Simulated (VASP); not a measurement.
# Hf2O (Pbcn) in VASP: single point with PBE

Aim: the single point of Hf2O with PBE.

Everything below comes from runs of VASP 6.6.1. Logs are shortened: lines on timing, memory, paths and dates and some standing lists are left out, and cuts for length are marked.

## (1) The cell of the first run

Symmetry: Pbcn, No. 60, orthorhombic system. The conventional cell has a = 5.149 Å, b = 6.536 Å, c = 5.540 Å, α = 90.00°, β = 90.00°, γ = 90.00°. Hf (site symmetry 1) has 3 O at 2.27 to 2.28 Å and 12 Hf at 3.10 to 3.27 Å within 3.3 Å. Within 3.0 Å of O (site symmetry 2) lie 6 Hf at 2.27 to 2.28 Å.

## (2) Single point, PBE

File INCAR:

```
SYSTEM = Hf2O
PREC = Accurate ; ENCUT = 520
EDIFF = 1E-6 ; ISMEAR = 0
SIGMA = 0.1 ; LREAL = .FALSE.
LASPH = .TRUE. ; NELM = 60
ALGO = Normal ; ISIF = 2
LWAVE = .FALSE. ; LCHARG = .FALSE.
GGA = PE ; NBANDS = 64
```

File KPOINTS:

```
Automatic mesh
0
G
  6 6 6
  0 0 0
```

File POSCAR:

```
Hf2O
1.0
    5.1487788980      0.0000000000      0.0000000000
    0.0000000000      6.5361255766      0.0000000000
    0.0000000000      0.0000000000      5.5399280583
Hf O
8 4
Direct
    0.2401329155      0.8746521015      0.5807922179
    0.7598670845      0.8746521015      0.9192077821
    0.7401329155      0.6253478985      0.4192077821
    0.2598670845      0.6253478985      0.0807922179
    0.7598670845      0.1253478985      0.4192077821
    0.2401329155      0.1253478985      0.0807922179
    0.2598670845      0.3746521015      0.5807922179
    0.7401329155      0.3746521015      0.9192077821
    0.5000000000      0.8817768314      0.2500000000
    0.0000000000      0.6182231686      0.7500000000
    0.5000000000      0.1182231686      0.7500000000
    0.0000000000      0.3817768314      0.2500000000
```

Potentials or basis: VASP PAW PBE potentials, release 64 (Hf_pv, O).

The run is started by

```bash
> cat potpaw_PBE.64/Hf_pv/POTCAR potpaw_PBE.64/O/POTCAR > POTCAR
> mpirun -np 1 vasp_std > vasp.out
```

OUTCAR:

```text
SYSTEM = Hf2O
   PREC = Accurate
   ENCUT = 520
   EDIFF = 1E-6
   ISMEAR = 0
   LREAL = .FALSE.
   LASPH = .TRUE.
   NELM = 60
   ISIF = 2
   GGA = PE

 ion  position               nearest neighbor table
   1  0.240  0.875  0.581-   9 2.27  11 2.28  10 2.28   5 3.10   2 3.10   3 3.18   3 3.18   4 3.22
                             4 3.22   6 3.22   6 3.22   5 3.26   2 3.27   7 3.27   7 3.27
   2  0.760  0.875  0.919-   9 2.27  11 2.28  10 2.28   6 3.10   1 3.10   4 3.18   4 3.18   3 3.22
                             3 3.22   5 3.22   5 3.22   6 3.26   1 3.27   8 3.27   8 3.27
   3  0.740  0.625  0.419-  10 2.27  12 2.28   9 2.28   7 3.10   4 3.10   1 3.18   1 3.18   2 3.22
                             2 3.22   8 3.22   8 3.22   7 3.26   4 3.27   5 3.27   5 3.27
   4  0.260  0.625  0.081-  10 2.27  12 2.28   9 2.28   8 3.10   3 3.10   2 3.18   2 3.18   1 3.22
                             1 3.22   7 3.22   7 3.22   8 3.26   3 3.27   6 3.27   6 3.27
   5  0.760  0.125  0.419-  11 2.27   9 2.28  12 2.28   1 3.10   6 3.10   7 3.18   7 3.18   8 3.22
                             8 3.22   2 3.22   2 3.22   1 3.26   6 3.27   3 3.27   3 3.27
   6  0.240  0.125  0.081-  11 2.27   9 2.28  12 2.28   2 3.10   5 3.10   8 3.18   8 3.18   7 3.22
                             7 3.22   1 3.22   1 3.22   2 3.26   5 3.27   4 3.27   4 3.27
   7  0.260  0.375  0.581-  12 2.27  10 2.28  11 2.28   3 3.10   8 3.10   5 3.18   5 3.18   6 3.22
                             6 3.22   4 3.22   4 3.22   3 3.26   8 3.27   1 3.27   1 3.27
   8  0.740  0.375  0.919-  12 2.27  10 2.28  11 2.28   4 3.10   7 3.10   6 3.18   6 3.18   5 3.22
                             5 3.22   3 3.22   3 3.22   4 3.26   7 3.27   2 3.27   2 3.27
   9  0.500  0.882  0.250-   1 2.27   2 2.27   5 2.28   6 2.28   3 2.28   4 2.28
  10  0.000  0.618  0.750-   3 2.27   4 2.27   7 2.28   8 2.28   1 2.28   2 2.28
  11  0.500  0.118  0.750-   5 2.27   6 2.27   1 2.28   2 2.28   7 2.28   8 2.28
  12  0.000  0.382  0.250-   7 2.27   8 2.27   3 2.28   4 2.28   5 2.28   6 2.28

  LATTYP: Found a simple orthorhombic cell.
 ALAT       =     5.1487788980
 B/A-ratio  =     1.0759693061
 C/A-ratio  =     1.2694515935

  Lattice vectors:

 A1 = (  -5.1487788980,   0.0000000000,   0.0000000000)
 A2 = (   0.0000000000,   0.0000000000,   5.5399280583)
 A3 = (   0.0000000000,   6.5361255766,   0.0000000000)

Analysis of symmetry for initial positions (statically):
=====================================================================
 Subroutine PRICEL returns:
 Original cell was already a primitive cell.

 Routine SETGRP: Setting up the symmetry group for a
 simple orthorhombic supercell.

 Subroutine GETGRP returns: Found  8 space group operations
 (whereof  2 operations were pure point group operations)
 out of a pool of  8 trial point group operations.

The static configuration has the point symmetry S_2 .
 The point group associated with its full space group is D_2h.

Analysis of symmetry for dynamics (positions and initial velocities):
=====================================================================
 Subroutine PRICEL returns:
 Original cell was already a primitive cell.

 Routine SETGRP: Setting up the symmetry group for a
 simple orthorhombic supercell.

 Subroutine GETGRP returns: Found  8 space group operations
 (whereof  2 operations were pure point group operations)
 out of a pool of  8 trial point group operations.

The dynamic configuration has the point symmetry S_2 .
 The point group associated with its full space group is D_2h.

 Subroutine INISYM returns: Found  8 space group operations
 (whereof  2 operations are pure point group operations),
 and found     1 'primitive' translations

----------------------------------------------------------------------------------------

                                     Primitive cell

  volume of cell :     186.4356

  direct lattice vectors                    reciprocal lattice vectors
     5.148778898  0.000000000  0.000000000     0.194220808  0.000000000  0.000000000
     0.000000000  6.536125577  0.000000000     0.000000000  0.152995836  0.000000000
     0.000000000  0.000000000  5.539928058     0.000000000  0.000000000  0.180507759

  length of vectors
     5.148778898  6.536125577  5.539928058     0.194220808  0.152995836  0.180507759

  position of ions in fractional coordinates (direct lattice)
     0.240132915  0.874652101  0.580792218
     0.759867085  0.874652101  0.919207782
     0.740132915  0.625347899  0.419207782
     0.259867085  0.625347899  0.080792218
     0.759867085  0.125347899  0.419207782
     0.240132915  0.125347899  0.080792218
     0.259867085  0.374652101  0.580792218
[... 38 lines left out ...]

  Shift w.r.t. Gamma in fractional coordinates (k-lattice)
     0.000000000  0.000000000  0.000000000

 Subroutine IBZKPT returns following result:
 ===========================================

 Found     64 irreducible k-points:

 Following reciprocal coordinates:
            Coordinates               Weight
  0.000000  0.000000  0.000000      1.000000
  0.166667  0.000000  0.000000      2.000000
  0.333333  0.000000  0.000000      2.000000
  0.500000  0.000000  0.000000      1.000000
  0.000000  0.166667  0.000000      2.000000
  0.166667  0.166667  0.000000      4.000000
[... 16 lines left out ...]
  0.333333  0.166667  0.166667      8.000000
  0.500000  0.166667  0.166667      4.000000
 [... further k-points ...]
   k-points           NKPTS =     64   k-points in BZ     NKDIM =     64   number of bands    NBANDS=     64
   number of dos      NEDOS =    301   number of ions     NIONS =     12
   total plane-waves  NPLWV =  84000
   dimension x,y,z NGX =    40 NGY =   50 NGZ =   42
   dimension x,y,z NGXF=    80 NGYF=  100 NGZF=   84
   ions per type =               8   4
   NGX,Y,Z   is equivalent  to a cutoff of  12.92, 12.72, 12.60 a.u.
   NGXF,Y,Z  is equivalent  to a cutoff of  25.83, 25.43, 25.21 a.u.
 SYSTEM =  Hf2O
   PREC   = accura    normal or accurate (medium, high low for compatibility)
   ISTART =      0    job   : 0-new  1-cont  2-samecut
   ICHARG =      2    charge: 1-file 2-atom 10-const
   ISPIN  =      1    spin polarized calculation?
   LNONCOLLINEAR =      F non collinear calculations
   LSORBIT =      F    spin-orbit coupling
   LASPH  =      T    aspherical Exc in radial PAW
   ENCUT  =  520.0 eV  38.22 Ry    6.18 a.u.   9.57 12.15 10.30*2*pi/ulx,y,z
   NELM   =     60;   NELMIN=  2; NELMDL= -5     # of ELM steps
   EDIFF  = 0.1E-05   stopping-criterion for ELM
   LREAL  =      F    real-space projection
   EDIFFG = 0.1E-04   stopping-criterion for IOM
   NSW    =      0    number of steps for IOM
   IBRION =     -1    ionic relax: 0-MD 1-quasi-New 2-CG
   NFREE  =      0    steps in history (QN), initial steepest desc. (CG)
   ISIF   =      2    stress and relaxation
   ISYM   =      2    0-nonsym 1-usesym 2-fastsym
   POTIM  = 0.5000    time-step for ionic-motion
   TEBEG  =    0.0;   TEEND  =   0.0 temperature during run
   PSTRESS=    0.0 pullay stress
   NELECT =     104.0000    total number of electrons
   NUPDOWN=      -1.0000    fix difference up-down
   EMIN   =  10.00;   EMAX   =-10.00  energy-range for DOS
   EFERMI =   0.00;   METHOD = LEGACY
   ISMEAR =     0;   SIGMA  =   0.10  broadening in eV -4-tet -1-fermi 0-gaus
   EFERMI_NEDOS =   21; number of points for ismear=-14 and -15
   IALGO  =     38    algorithm
   IMIX   =      4    mixing-type and parameters
     AMIX     =   0.40;   BMIX     =  1.00
     AMIX_MAG =   1.60;   BMIX_MAG =  1.00
  volume/ion in A,a.u.               =      15.54       104.84
  Fermi-wavevector in a.u.,A,eV,Ry     =   1.347648  2.546685 24.710278  1.816154
  Thomas-Fermi vector in A             =   2.475381
   LORBIT       =      0    0 simple, 1 ext, 2 COOP (PROOUT), +10 PAW based schemes
   GGA     = PE    functional components
   LHFCALC =     F    Hartree Fock is set to
   AEXX    =    0.0000 exact exchange contribution
   IVDW    =     0    specifies the selected vdW correction
   LEPSILON=     F    determine dielectric tensor
   LRPA    =     F    only Hartree local field effects (RPA)
 non-spin polarized calculation
 Gauss-broadening in eV      SIGMA  =   0.10
  energy-cutoff  :      520.00
  volume of cell :      186.44
 maximum number of plane-waves:      5052
 NGX is ok and might be reduce to    40

 number of electron     104.0000008 magnetization

 Free energy of the ion-electron system (eV)
  ---------------------------------------------------
  ext. energy  EPLUGINS =         0.00000000
  ---------------------------------------------------
  free energy    TOTEN  =      -120.49584244 eV

  energy without entropy =     -120.47783366  energy(sigma->0) =     -120.48683805

 E-fermi :   6.1043     XC(G=0): -11.8955

 val. band max:        6.1036674539   @ k =   0.3333   0.1667   0.1667
 cond. band min:       6.1211144736   @ k =   0.0000   0.1667   0.1667
 fundamental gap:      0.0174470197
 Fermi energy:         6.1042611381

 k-point     1 :       0.0000    0.0000    0.0000
  band No.  band energies     occupation
      1     -25.5048      2.00000
      2     -25.2601      2.00000
      3     -25.0918      2.00000
      4     -25.0303      2.00000
      5     -24.9938      2.00000
      6     -24.9548      2.00000
[... 1597 lines left out ...]
     63       9.1523      0.00000
     64       9.1736      0.00000

 [... further k-points ...]

------------------------ aborting loop because EDIFF is reached ----------------------------------------

  FORCE on cell =-STRESS in cart. coord.  units (eV):
  Direction    XX          YY          ZZ          XY          YZ          ZX
  --------------------------------------------------------------------------------------
  -------------------------------------------------------------------------------------
  Total       -1.8271349     -1.8430055     -1.8811023      0.0000000      0.0000000     -0.0000000
  in kB      -15.7019084    -15.8382965    -16.1656896      0.0000000      0.0000000     -0.0000000
  external PRESSURE =     -15.9019648 kB  Pullay stress =       0.0000000 kB

 VOLUME and BASIS-vectors are now :
 -----------------------------------------------------------------------------
  energy-cutoff  :      520.00
  volume of cell :      186.44
      direct lattice vectors                 reciprocal lattice vectors
     5.148778898  0.000000000  0.000000000     0.194220808  0.000000000  0.000000000
     0.000000000  6.536125577  0.000000000     0.000000000  0.152995836  0.000000000
     0.000000000  0.000000000  5.539928058     0.000000000  0.000000000  0.180507759

 POSITION                                       TOTAL-FORCE (eV/Angst)
 -----------------------------------------------------------------------------------
      1.23639      5.71684      3.21755         0.039535     -0.001234     -0.000704
      3.91239      5.71684      5.09234        -0.039535     -0.001234      0.000704
      3.81078      4.08735      2.32238         0.039535      0.001234      0.000704
      1.33800      4.08735      0.44758        -0.039535      0.001234     -0.000704
      3.91239      0.81929      2.32238        -0.039535      0.001234      0.000704
      1.23639      0.81929      0.44758         0.039535      0.001234     -0.000704
      1.33800      2.44877      3.21755        -0.039535     -0.001234     -0.000704
      3.81078      2.44877      5.09234         0.039535     -0.001234      0.000704
      2.57439      5.76340      1.38498        -0.000000     -0.004689     -0.000000
      0.00000      4.04078      4.15495        -0.000000      0.004689     -0.000000
      2.57439      0.77272      4.15495        -0.000000      0.004689     -0.000000
      0.00000      2.49534      1.38498        -0.000000     -0.004689     -0.000000
 -----------------------------------------------------------------------------------
    total drift:                                0.000000     -0.000000      0.000000

  FREE ENERGIE OF THE ION-ELECTRON SYSTEM (eV)
  ---------------------------------------------------
  free  energy   TOTEN  =      -120.4958424388 eV

  energy  without entropy=     -120.4778336562  energy(sigma->0) =     -120.48683805
```

Wall time 8.8 min (1 thread of Intel Xeon Platinum 8488C (Sapphire Rapids), shared host); peak memory 0.62 GiB.

What came out:

```
Free energy            : -120.4958 eV
Pressure               : -1.6 GPa
Largest force          : 0.040 eV/Å
Band gap on the k mesh : zero (bands 52 and 53 overlap by 0.85 eV)
```

Forces in eV/Å, atoms in the order of the input:
```
Hf   0.040 -0.001 -0.001
Hf  -0.040 -0.001  0.001
Hf   0.040  0.001  0.001
Hf  -0.040  0.001 -0.001
Hf  -0.040  0.001  0.001
Hf   0.040  0.001 -0.001
Hf  -0.040 -0.001 -0.001
Hf   0.040 -0.001  0.001
O    0.000 -0.005  0.000
O    0.000  0.005  0.000
O    0.000  0.005  0.000
O    0.000 -0.005  0.000
```

Levels at points of the mesh, in eV from the Fermi level:
```csv
k point,band 50,band 51,band 52,band 53,band 54,band 55
"(0.00, 0.00, 0.00)",-0.88,-0.76,0.65,0.71,0.88,1.30
"(0.50, 0.00, 0.00)",-0.52,-0.25,-0.25,0.10,0.10,0.64
"(0.00, 0.50, 0.00)",-1.15,-0.42,-0.42,1.45,1.45,1.82
"(0.50, 0.50, 0.00)",-0.71,-0.35,-0.35,0.37,0.37,0.53
"(0.00, 0.00, 0.50)",-0.88,-0.68,-0.68,1.44,1.44,2.00
"(0.50, 0.00, 0.50)",-0.62,-0.62,-0.62,0.58,0.58,0.58
"(0.00, 0.50, 0.50)",-0.81,-0.81,-0.81,1.63,1.63,1.63
"(0.50, 0.50, 0.50)",-0.45,-0.45,-0.45,0.11,0.11,0.11
```

Caveat: spin-orbit coupling is left out, which moves the levels of the heavy elements.
